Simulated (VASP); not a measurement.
# C in VASP: single point with PBE

Aim: the single point of C with PBE.

Everything below comes from runs of VASP 6.6.1. Logs are shortened: lines on timing, memory, paths and dates and some standing lists are left out, and cuts for length are marked.

## 1. The cell of the first run

The cell holds a wire or tube with vacuum around it, 23 atoms: a = 7.369 Å, b = 8.524 Å, c = 25.090 Å, α = 90.00°, β = 90.00°, γ = 90.00°.

## 2. Single point, PBE (atoms taken out, then relaxed in part)

INCAR

```
  PREC = Accurate
  ENCUT = 520
  EDIFF = 1E-6
  ISMEAR = 0
  SIGMA = 0.1
  LREAL = Auto
  LASPH = T
  NELM = 60
  ALGO = Normal
  ISIF = 2
  LWAVE = F
  LCHARG = T
  LDIPOL = T
  IDIPOL = 3
  DIPOL = 0.5 0.5 0.494
  GGA = PE
  LELF = T
  LVHAR = T
  LVACPOTAV = T
  NBANDS = 63
```

KPOINTS

```
regular mesh
0
Gamma
  4 3 1
```

POSCAR

```
C
1.0
    7.3685104800      0.0000000000      0.0000000000
    0.0000000000      8.5238033600      0.0000000000
    0.0000000000      0.0000000000     25.0903524755
C
23
Direct
    0.3333333333      0.0000000000      0.3587036096
    0.6666666667      0.0000000000      0.3587036096
    1.0000000000      0.0000000000      0.3587036096
    0.1666666667      0.0000000000      0.3869628897
    0.5000000000      0.0000000000      0.3869628897
    0.8333333333      0.0000000000      0.3869628897
    0.1666666667      0.0000000000      0.4434814399
    0.5000000000      0.0000000000      0.4434814399
    0.8333333333      0.0000000000      0.4434814399
    0.0000000000      0.0000000000      0.4717407199
    0.3333333333      0.0000000000      0.4717407199
    0.6666666667      0.0000000000      0.4717407199
    0.3326228727      0.0000000000      0.5292062780
    0.6666666667      0.0000000000      0.5277076354
    1.0007104607      0.0000000000      0.5292062780
    0.1666666667      0.0000000000      0.5583901830
    0.5027190981      0.0000000000      0.5562882943
    0.8306142352      0.0000000000      0.5562882943
    0.1666666667      0.0000000000      0.6176796231
    0.4870392743      0.0000000000      0.6118592979
    0.8462940591      0.0000000000      0.6118592979
   -0.0093668948      0.0000000000      0.6380628970
    0.3427002281      0.0000000000      0.6380628970
```

Potentials or basis: VASP PAW PBE potentials, release 64 (C).

Launch:

```console
$ cat potpaw_PBE.64/C/POTCAR > POTCAR
$ mpirun -np 1 vasp_std > vasp.out
```

OUTCAR:

```text
PREC = Accurate
   ENCUT = 520
   EDIFF = 1E-6
   ISMEAR = 0
   LREAL = Auto
   LASPH = T
   NELM = 60
   ISIF = 2
   GGA = PE

 ion  position               nearest neighbor table
   1  0.333  0.000  0.359-   4 1.42   5 1.42
   2  0.667  0.000  0.359-   6 1.42   5 1.42
   3  0.000  0.000  0.359-   4 1.42   6 1.42
   4  0.167  0.000  0.387-   7 1.42   1 1.42   3 1.42
   5  0.500  0.000  0.387-   8 1.42   2 1.42   1 1.42
   6  0.833  0.000  0.387-   9 1.42   2 1.42   3 1.42
   7  0.167  0.000  0.443-   4 1.42  11 1.42  10 1.42
   8  0.500  0.000  0.443-   5 1.42  11 1.42  12 1.42
   9  0.833  0.000  0.443-   6 1.42  12 1.42  10 1.42
[... 8 lines left out ...]
  18  0.831  0.000  0.556-  21 1.40  14 1.40  15 1.43
  19  0.167  0.000  0.618-  23 1.39  22 1.39  16 1.49
  20  0.487  0.000  0.612-  23 1.25  17 1.40
  21  0.846  0.000  0.612-  22 1.25  18 1.40
  22  0.991  0.000  0.638-  21 1.25  19 1.39
  23  0.343  0.000  0.638-  20 1.25  19 1.39

  LATTYP: Found a simple orthorhombic cell.
 ALAT       =     7.3685104800
 B/A-ratio  =     1.1567878451
 C/A-ratio  =     3.4050779386

  Lattice vectors:

 A1 = (   7.3685104800,   0.0000000000,   0.0000000000)
 A2 = (   0.0000000000,   8.5238033600,   0.0000000000)
 A3 = (   0.0000000000,   0.0000000000,  25.0903524755)

Analysis of symmetry for initial positions (statically):
=====================================================================
 Subroutine PRICEL returns:
 Original cell was already a primitive cell.

 Routine SETGRP: Setting up the symmetry group for a
 simple orthorhombic supercell.

 Subroutine GETGRP returns: Found  4 space group operations
 (whereof  2 operations were pure point group operations)
 out of a pool of  8 trial point group operations.

The static configuration has the point symmetry C_1h.
 The point group associated with its full space group is C_2v.

Analysis of symmetry for dynamics (positions and initial velocities):
=====================================================================
 Subroutine PRICEL returns:
 Original cell was already a primitive cell.

 Routine SETGRP: Setting up the symmetry group for a
 simple orthorhombic supercell.

 Subroutine GETGRP returns: Found  4 space group operations
 (whereof  2 operations were pure point group operations)
 out of a pool of  8 trial point group operations.

The dynamic configuration has the point symmetry C_1h.
 The point group associated with its full space group is C_2v.

 Subroutine INISYM returns: Found  4 space group operations
 (whereof  2 operations are pure point group operations),
 and found     1 'primitive' translations

----------------------------------------------------------------------------------------

                                     Primitive cell

  volume of cell :    1575.8682

  direct lattice vectors                    reciprocal lattice vectors
     7.368510480  0.000000000  0.000000000     0.135712639  0.000000000  0.000000000
     0.000000000  8.523803360  0.000000000     0.000000000  0.117318521  0.000000000
     0.000000000  0.000000000 25.090352476     0.000000000  0.000000000  0.039855957

  length of vectors
     7.368510480  8.523803360 25.090352476     0.135712639  0.117318521  0.039855957

  position of ions in fractional coordinates (direct lattice)
     0.333333333  0.000000000  0.358703610
     0.666666667  0.000000000  0.358703610
     0.000000000  0.000000000  0.358703610
     0.166666667  0.000000000  0.386962890
     0.500000000  0.000000000  0.386962890
     0.833333333  0.000000000  0.386962890
[... 15 lines left out ...]
     0.990633105  0.000000000  0.638062897
     0.342700228  0.000000000  0.638062897

  ion indices of the primitive-cell ions
   primitive index   ion index
                 1           1
                 2           2
                 3           3
                 4           4
                 5           5
                 6           6
[... 15 lines left out ...]
                22          22
                23          23

----------------------------------------------------------------------------------------

 KPOINTS: regular mesh

Automatic generation of k-mesh.
 Grid dimensions read from file:
 generate k-points for:    4    3    1

 Generating k-lattice:

  Cartesian coordinates                     Fractional coordinates (reciprocal lattice)
     0.033928160  0.000000000  0.000000000     0.250000000  0.000000000  0.000000000
     0.000000000  0.039106174  0.000000000     0.000000000  0.333333333  0.000000000
     0.000000000  0.000000000  0.039855957     0.000000000  0.000000000  1.000000000

  Length of vectors
     0.033928160  0.039106174  0.039855957

  Shift w.r.t. Gamma in fractional coordinates (k-lattice)
     0.000000000  0.000000000  0.000000000

 Subroutine IBZKPT returns following result:
 ===========================================

 Found      6 irreducible k-points:

 Following reciprocal coordinates:
            Coordinates               Weight
  0.000000  0.000000  0.000000      1.000000
  0.250000  0.000000  0.000000      2.000000
  0.500000  0.000000  0.000000      1.000000
  0.000000  0.333333  0.000000      2.000000
  0.250000  0.333333  0.000000      4.000000
  0.500000  0.333333  0.000000      2.000000
   k-points           NKPTS =      6   k-points in BZ     NKDIM =      6   number of bands    NBANDS=     63
   number of dos      NEDOS =    301   number of ions     NIONS =     23
   total plane-waves  NPLWV = 688128
   dimension x,y,z NGX =    56 NGY =   64 NGZ =  192
   dimension x,y,z NGXF=   112 NGYF=  128 NGZF=  384
   ions per type =              23
   NGX,Y,Z   is equivalent  to a cutoff of  12.63, 12.48, 12.72 a.u.
   NGXF,Y,Z  is equivalent  to a cutoff of  25.27, 24.96, 25.44 a.u.
 SYSTEM =  unknown system
   PREC   = accura    normal or accurate (medium, high low for compatibility)
   ISTART =      0    job   : 0-new  1-cont  2-samecut
   ICHARG =      2    charge: 1-file 2-atom 10-const
   ISPIN  =      1    spin polarized calculation?
   LNONCOLLINEAR =      F non collinear calculations
   LSORBIT =      F    spin-orbit coupling
   LASPH  =      T    aspherical Exc in radial PAW
   ENCUT  =  520.0 eV  38.22 Ry    6.18 a.u.  13.70 15.85 46.65*2*pi/ulx,y,z
   NELM   =     60;   NELMIN=  2; NELMDL= -5     # of ELM steps
   EDIFF  = 0.1E-05   stopping-criterion for ELM
   LREAL  =      T    real-space projection
   EDIFFG = 0.1E-04   stopping-criterion for IOM
   NSW    =      0    number of steps for IOM
   IBRION =     -1    ionic relax: 0-MD 1-quasi-New 2-CG
   NFREE  =      0    steps in history (QN), initial steepest desc. (CG)
   ISIF   =      2    stress and relaxation
   ISYM   =      2    0-nonsym 1-usesym 2-fastsym
   POTIM  = 0.5000    time-step for ionic-motion
   TEBEG  =    0.0;   TEEND  =   0.0 temperature during run
   PSTRESS=    0.0 pullay stress
   NELECT =      92.0000    total number of electrons
   NUPDOWN=      -1.0000    fix difference up-down
   EMIN   =  10.00;   EMAX   =-10.00  energy-range for DOS
   EFERMI =   0.00;   METHOD = LEGACY
   ISMEAR =     0;   SIGMA  =   0.10  broadening in eV -4-tet -1-fermi 0-gaus
   EFERMI_NEDOS =   21; number of points for ismear=-14 and -15
   IALGO  =     38    algorithm
   IMIX   =      4    mixing-type and parameters
     AMIX     =   0.40;   BMIX     =  1.00
     AMIX_MAG =   1.60;   BMIX_MAG =  1.00
  volume/ion in A,a.u.               =      68.52       462.37
  Fermi-wavevector in a.u.,A,eV,Ry     =   0.635083  1.200134  5.487652  0.403331
  Thomas-Fermi vector in A             =   1.699297
   LORBIT       =      0    0 simple, 1 ext, 2 COOP (PROOUT), +10 PAW based schemes
   GGA     = PE    functional components
   LHFCALC =     F    Hartree Fock is set to
   AEXX    =    0.0000 exact exchange contribution
   IVDW    =     0    specifies the selected vdW correction
   LEPSILON=     F    determine dielectric tensor
   LRPA    =     F    only Hartree local field effects (RPA)
 non-spin polarized calculation
 Gauss-broadening in eV      SIGMA  =   0.10
  energy-cutoff  :      520.00
  volume of cell :     1575.87
 maximum number of plane-waves:     42484
 NGX is ok and might be reduce to    56

 number of electron      92.0000001 magnetization

 dipolmoment           0.000000      0.000000     -0.364553 electrons x Angstroem

 Free energy of the ion-electron system (eV)
  ---------------------------------------------------
  ext. energy  EPLUGINS =         0.00000000
  ---------------------------------------------------
  free energy    TOTEN  =      -193.82127631 eV

  energy without entropy =     -193.73722408  energy(sigma->0) =     -193.77925019

 E-fermi :  -4.1613     XC(G=0):  -2.0264

 val. band max:       -4.2110228698   @ k =   0.2500   0.3333   0.0000
 cond. band min:      -4.1472372780   @ k =   0.0000   0.0000   0.0000
 fundamental gap:      0.0637855918
 Fermi energy:        -4.1612970844

 k-point     1 :       0.0000    0.0000    0.0000
  band No.  band energies     occupation
      1     -23.2393      2.00000
      2     -22.1927      2.00000
      3     -21.3847      2.00000
      4     -21.2840      2.00000
      5     -20.6303      2.00000
      6     -20.4408      2.00000
[... 50 lines left out ...]
     57       0.4523      0.00000
     58       0.9707      0.00000

 k-point     2 :       0.2500    0.0000    0.0000
  band No.  band energies     occupation
      1     -23.1188      2.00000
      2     -22.2201      2.00000
      3     -22.0056      2.00000
      4     -21.1260      2.00000
      5     -20.5048      2.00000
      6     -20.1063      2.00000
[... 50 lines left out ...]
     57       0.5160      0.00000
     58       0.6227      0.00000

 k-point     3 :       0.5000    0.0000    0.0000
  band No.  band energies     occupation
      1     -22.7771      2.00000
      2     -22.7435      2.00000
      3     -21.8611      2.00000
      4     -21.5139      2.00000
      5     -20.2151      2.00000
      6     -19.9050      2.00000
[... 50 lines left out ...]
     57       0.3361      0.00000
     58       0.4023      0.00000

 k-point     4 :       0.0000    0.3333    0.0000
  band No.  band energies     occupation
      1     -23.2393      2.00000
      2     -22.1927      2.00000
      3     -21.3847      2.00000
      4     -21.2840      2.00000
      5     -20.6303      2.00000
      6     -20.4408      2.00000
[... 50 lines left out ...]
     57       0.6977      0.00000
     58       0.9111      0.00000

 k-point     5 :       0.2500    0.3333    0.0000
  band No.  band energies     occupation
      1     -23.1188      2.00000
      2     -22.2201      2.00000
      3     -22.0056      2.00000
      4     -21.1261      2.00000
      5     -20.5048      2.00000
      6     -20.1064      2.00000
[... 50 lines left out ...]
     57       0.5142      0.00000
     58       0.8625      0.00000

 k-point     6 :       0.5000    0.3333    0.0000
  band No.  band energies     occupation
      1     -22.7771      2.00000
      2     -22.7435      2.00000
      3     -21.8610      2.00000
      4     -21.5139      2.00000
      5     -20.2152      2.00000
      6     -19.9050      2.00000
[... 50 lines left out ...]
     57       0.6348      0.00000
     58       0.6732      0.00000
 [bands above 58 left out]

------------------------ aborting loop because EDIFF is reached ----------------------------------------

  FORCE on cell =-STRESS in cart. coord.  units (eV):
  Direction    XX          YY          ZZ          XY          YZ          ZX
  --------------------------------------------------------------------------------------
  -------------------------------------------------------------------------------------
  Total        9.2633822     -0.0763884      2.4778255      0.0000000      0.0000000      0.0000000
  in kB        9.4180344     -0.0776638      2.5191928      0.0000000      0.0000000      0.0000000
  external PRESSURE =       3.9531878 kB  Pullay stress =       0.0000000 kB

 VOLUME and BASIS-vectors are now :
 -----------------------------------------------------------------------------
  energy-cutoff  :      520.00
  volume of cell :     1575.87
      direct lattice vectors                 reciprocal lattice vectors
     7.368510480  0.000000000  0.000000000     0.135712639  0.000000000  0.000000000
     0.000000000  8.523803360  0.000000000     0.000000000  0.117318521  0.000000000
     0.000000000  0.000000000 25.090352476     0.000000000  0.000000000  0.039855957

 POSITION                                       TOTAL-FORCE (eV/Angst)
 -----------------------------------------------------------------------------------
      2.45617      0.00000      9.00000         0.098571      0.000000      1.594059
      4.91234      0.00000      9.00000         0.000000      0.000000      1.499512
      0.00000      0.00000      9.00000        -0.098571      0.000000      1.594059
      1.22809      0.00000      9.70904         0.000000      0.000000     -2.731180
      3.68426      0.00000      9.70904        -0.132740      0.000000     -2.791308
      6.14043      0.00000      9.70904         0.132740      0.000000     -2.791308
[... 15 lines left out ...]
      7.29949      0.00000     16.00922         0.038041      0.000000      0.042288
      2.52519      0.00000     16.00922        -0.038041      0.000000      0.042288
 -----------------------------------------------------------------------------------
    total drift:                                0.000013     -0.000000     -0.013391

  FREE ENERGIE OF THE ION-ELECTRON SYSTEM (eV)
  ---------------------------------------------------
  free  energy   TOTEN  =      -193.8212763053 eV

  energy  without entropy=     -193.7372240757  energy(sigma->0) =     -193.77925019

 vacuum level on the upper side and lower side of the slab         0.887         1.937
```

It took 28 min on 1 thread of Intel Xeon Platinum 8259CL at 2.50GHz (Skylake/Cascade Lake), shared host; peak memory 1.4 GiB.

Results:

- Free energy: -193.8213 eV
- Largest force: 2.794 eV/Å
- Band gap on the k mesh: zero (bands 46 and 47 overlap by 0.03 eV)

Forces in eV/Å, atoms in the order of the input:
```
C    0.099  0.000  1.594
C    0.000  0.000  1.500
C   -0.099  0.000  1.594
C    0.000  0.000 -2.731
C   -0.133  0.000 -2.791
C    0.133  0.000 -2.791
C    0.000  0.000  0.982
C   -0.347  0.000  1.092
C    0.347  0.000  1.092
C   -0.051  0.000  0.321
C    0.051  0.000  0.321
C    0.000  0.000 -0.315
C    0.001  0.000  0.007
C    0.000  0.000  0.014
C   -0.001  0.000  0.007
C    0.000  0.000 -0.012
C    0.027  0.000  0.004
C   -0.027  0.000  0.004
C    0.000  0.000  0.050
C    0.068  0.000 -0.013
C   -0.068  0.000 -0.013
C    0.038  0.000  0.042
C   -0.038  0.000  0.042
```

Caveat: the cell differs from its parent crystal (atoms taken out, then relaxed in part).

The gap in the log of VASP goes by the Fermi energy; the results here count the filled bands.